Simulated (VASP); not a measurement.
Input of a VASP 6.6.1 run:

File INCAR:

```
PREC = Accurate
ENCUT = 600
EDIFF = 1E-6
ISMEAR = -1
SIGMA = 0.1286
LREAL = False
LASPH = True
NELM = 120
ALGO = Normal
ISIF = 2
LWAVE = False
LCHARG = False
GGA = PE
NBANDS = 27
GGA_COMPAT = False
```

The input KPOINTS:

```
regular mesh
0
Gamma
  8 8 5
```

Contents of POSCAR:

```
ScBeAs
1.0
    4.0162170000      0.0000000000      0.0000000000
    0.0000000000      4.0162170000      0.0000000000
    0.0000000000      0.0000000000      6.6622710000
As Sc Be
2 2 2
Direct
    0.0000000000      0.5000000000      0.7783000000
    0.5000000000      0.0000000000      0.2217000000
    0.0000000000      0.5000000000      0.3530000000
    0.5000000000      0.0000000000      0.6470000000
    0.0000000000      0.0000000000      0.0000000000
    0.5000000000      0.5000000000      0.0000000000
```

Potentials or basis: VASP PAW PBE potentials, release 64 (As, Sc_sv, Be).

Command:

```sh
$ cat potpaw_PBE.64/As/POTCAR potpaw_PBE.64/Sc_sv/POTCAR potpaw_PBE.64/Be/POTCAR > POTCAR
$ mpirun -np 1 vasp_std > vasp.out
```

Predict the band gap on the k mesh.

zero (bands 18 and 19 overlap by 0.56 eV).

Estimate the pressure.

-11.0 GPa.

Stress tensor (GPa, compression positive):
```
-13.79   0.00   0.00
  0.00 -13.79   0.00
  0.00   0.00  -5.33
```

Caveat: the stress differs along the axes, from -14 to -5 GPa.

Run time: the PBE single point behind this (6 atoms in its input) took 1.7 min on one MPI rank of Intel Xeon 8481C. The host was shared with other jobs, which can slow a run.
